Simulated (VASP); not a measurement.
Wanted: the native input for a VASP 6.6.1 run.

```
Task                   : single point
Functional             : PBE
Potentials or basis    : VASP PAW PBE potentials, release 64 (La, S)
Cutoff                 : 500 eV
k mesh                 : 4 × 4 × 4
Occupations            : gaussian, width 0.1 eV
Spin                   : no spin polarisation
Dipole correction      : no
Further INCAR settings : ALGO = Normal; EDIFF = 1e-06; NBANDS = 39
```

The structure of LaS3 lies in POSCAR:

```
LaS3
1.0
    4.4020862407      0.0000000000      0.0000000000
    1.2087053972      6.1526656674      0.0000000000
    0.0946344273      0.4317740691      7.4373216154
La S
2 6
Direct
    0.0946692792      0.2429412748      0.6702261418
    0.6809084558      0.6889157970      0.1671816374
    0.5777905404      0.3026362096      0.4158542166
    0.9266465614      0.0588955501      0.0090176346
    0.1851816134      0.7439353850      0.9039405689
    0.7910476365      0.9536806051      0.4807022246
    0.5656957027      0.3705204952      0.9186524532
    0.1780602106      0.6384746832      0.4344251230
```

These files were run (other wordings do the same):

INCAR

```
SYSTEM = LaS3
  ALGO = Normal
  EDIFF = 1E-6
  ENCUT = 500
  GGA = PE
  GGA_COMPAT = .FALSE.
  ISIF = 2
  ISMEAR = 0
  LASPH = .TRUE.
  LCHARG = .FALSE.
  LMAXMIX = 6
  LREAL = .FALSE.
  LWAVE = .FALSE.
  NBANDS = 39
  NELM = 200
  PREC = Accurate
  SIGMA = 0.1
```

KPOINTS

```
k-points
0
G
  4 4 4
  0 0 0
```

Potentials or basis: VASP PAW PBE potentials, release 64 (La, S).

Launch:

```sh
$ cat potpaw_PBE.64/La/POTCAR potpaw_PBE.64/S/POTCAR > POTCAR
$ mpirun -np 1 vasp_std > vasp.out
```

It gave:

```json
{"Pressure": "0.8 GPa", "Largest force": "0.258 eV/Å", "Band gap on the k mesh": "zero (band 29 reaches 6.69 eV, above the bottom of band 30 at 4.40 eV)"}
```

Caveat: the k points lie up to 0.36 Å⁻¹ apart; spin-orbit coupling is left out, which moves the levels of the heavy elements.

It took 2.5 min on 1 thread of Intel(R) Xeon(R) 6975P-C (Granite Rapids), on a shared host, peak memory 0.41 GiB.
